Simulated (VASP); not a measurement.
A run of VASP 6.6.1:

File INCAR:

```
SYSTEM = Yb
PREC = Accurate ; ENCUT = 520
EDIFF = 1E-6 ; ISMEAR = -1
SIGMA = 0.05 ; LREAL = .FALSE.
LASPH = .TRUE. ; NELM = 150
ALGO = Normal ; ISIF = 2
LWAVE = .FALSE. ; LCHARG = .TRUE.
ISPIN = 2 ; MAGMOM = 1
LORBIT = 11 ; LMAXMIX = 6
GGA = PS ; LELF = .TRUE.
LVHAR = .TRUE. ; NBANDS = 22
```

The input KPOINTS:

```
Automatic mesh
0
G
  9 9 9
  0 0 0
```

Contents of POSCAR:

```
Yb
1.0
   -1.9951980805      1.9951980805      1.9951980805
    1.9951980805     -1.9951980805      1.9951980805
    1.9951980805      1.9951980805     -1.9951980805
Yb
1
Direct
    0.0000000000      0.0000000000      0.0000000000
```

Potentials or basis: VASP PAW PBE potentials, release 64 (Yb).

The run is started by

```console
$ cat potpaw_PBE.64/Yb/POTCAR > POTCAR
$ mpirun -np 1 vasp_std > vasp.out
```

Hardware: 1 thread of Intel(R) Xeon(R) Platinum 8259CL CPU @ 2.50GHz (Skylake/Cascade Lake) (shared host).

Task: Estimate the wall time of this run.

Result: Wall time 2.1 min on 1 thread of Intel(R) Xeon(R) Platinum 8259CL CPU @ 2.50GHz (Skylake/Cascade Lake), on a shared host, peak memory 0.21 GiB. Counts: scf iterations 28, k points 35.
